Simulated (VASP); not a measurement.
Set up this calculation in VASP 6.6.1, as the native input.

| Item | Value |
| --- | --- |
| Task | single point |
| Functional | PBEsol |
| Potentials or basis | VASP PAW PBE potentials, release 64 (Fr_sv, Br) |
| Cutoff | 500 eV |
| k mesh | 4 × 4 × 4 |
| Occupations | gaussian, width 0.05 eV |
| Spin | no spin polarisation |
| Dipole correction | no |
| Further INCAR settings | ALGO = Normal; EDIFF = 1e-06; NBANDS = 15 |

The structure of FrBr lies in POSCAR:

```
FrBr
1.0
    0.0000000000      4.0894318789      4.0894318789
    4.0894318789      0.0000000000      4.0894318789
    4.0894318789      4.0894318789      0.0000000000
Fr Br
1 1
Direct
    0.5000000000      0.5000000000      0.5000000000
    0.0000000000      0.0000000000      0.0000000000
```

The input as run:

INCAR

```
SYSTEM = FrBr
ALGO = Normal
EDIFF = 1E-6
ENCUT = 500
GGA = PS
GGA_COMPAT = .FALSE.
ISIF = 2
ISMEAR = 0
LASPH = .TRUE.
LCHARG = .TRUE.
LELF = .TRUE.
LREAL = .FALSE.
LVHAR = .TRUE.
LWAVE = .FALSE.
NBANDS = 15
NELM = 120
PREC = Accurate
SIGMA = 0.05
```

KPOINTS

```
k-points
0
G
  4 4 4
  0 0 0
```

Potentials or basis: VASP PAW PBE potentials, release 64 (Fr_sv, Br).

Run with:

```sh
$ cat potpaw_PBE.64/Fr_sv/POTCAR potpaw_PBE.64/Br/POTCAR > POTCAR
$ mpirun -np 1 vasp_std > vasp.out
```

It gave:

The pressure is -1.7 GPa and the band gap on the k mesh is 3.36 eV.

Caveat: the PAW data sets were made with another functional, which shifts forces and pressure a little; spin-orbit coupling is left out, which moves the levels of the heavy elements.

Run time: 11 s on 1 thread of Intel(R) Xeon(R) 6975P-C (Granite Rapids), with other jobs on the host, peak memory 0.26 GiB.
